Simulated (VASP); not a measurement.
# Al2C: single point with PBE

Crystal: Al2C.

```
Al C
1.0
    -1.82139    1.82139    2.98727
     1.82139   -1.82139    2.98727
     1.82139    1.82139   -2.98727
Al C
2 1
Direct
  0.59300 0.59300 0.00000
  0.40700 0.40700 0.00000
  0.00000 0.00000 0.00000
```

```
Program                : VASP 6.6.1
Task                   : single point
Functional             : PBE
Potentials or basis    : VASP PAW PBE potentials, release 64 (Al, C)
Cutoff                 : 600 eV
k mesh                 : 8 × 8 × 8
Occupations            : gaussian, width 0.1 eV
Spin                   : no spin polarisation
Dipole correction      : no
Further INCAR settings : ALGO = Normal; EDIFF = 1e-06; NBANDS = 12
```

- Pressure: 95.4 GPa
- Largest force: 75.851 eV/Å
- Band gap on the k mesh: zero (bands 5 and 6 overlap by 0.34 eV)

Forces in eV/Å, atoms in the order of the input:
```
Al    0.000   0.000  75.851
Al    0.000   0.000 -75.851
C     0.000   0.000   0.000
```

Stress tensor (GPa, compression positive):
```
-11.34   0.00   0.00
  0.00 -11.34   0.00
  0.00   0.00 308.97
```

Levels at points of the mesh, in eV from the Fermi level:
```
           k point  band 1  band 2  band 3  band 4  band 5  band 6  band 7  band 8  band 9  band 10
(0.00, 0.00, 0.00)  -13.16   -2.59   -2.54   -2.54   -1.78    3.52    3.68    3.68    3.88     3.88
(0.50, 0.00, 0.00)  -11.05   -8.40   -2.88   -1.71   -0.97   -0.28    0.19    2.68    5.57     8.07
(0.50, 0.50, 0.00)  -10.22   -6.79   -4.92   -4.72   -3.89   -0.01    4.72    4.95    5.05     6.74
(0.50, 0.50, 0.50)  -11.08   -7.33   -3.90   -3.90   -3.54    1.43    4.21    4.21    4.60     9.17
```

It took 19 s on 1 thread of Intel(R) Xeon(R) Processor (Emerald Rapids), with other jobs on the host, peak memory 0.18 GiB.

Caveat: atoms lie so close that the PAW spheres overlap strongly, which falsifies energies and pressures; the stress differs along the axes, from -11 to 309 GPa; forces of over 1 eV/Å act on the atoms, so gaps and moduli don't describe the material at rest.
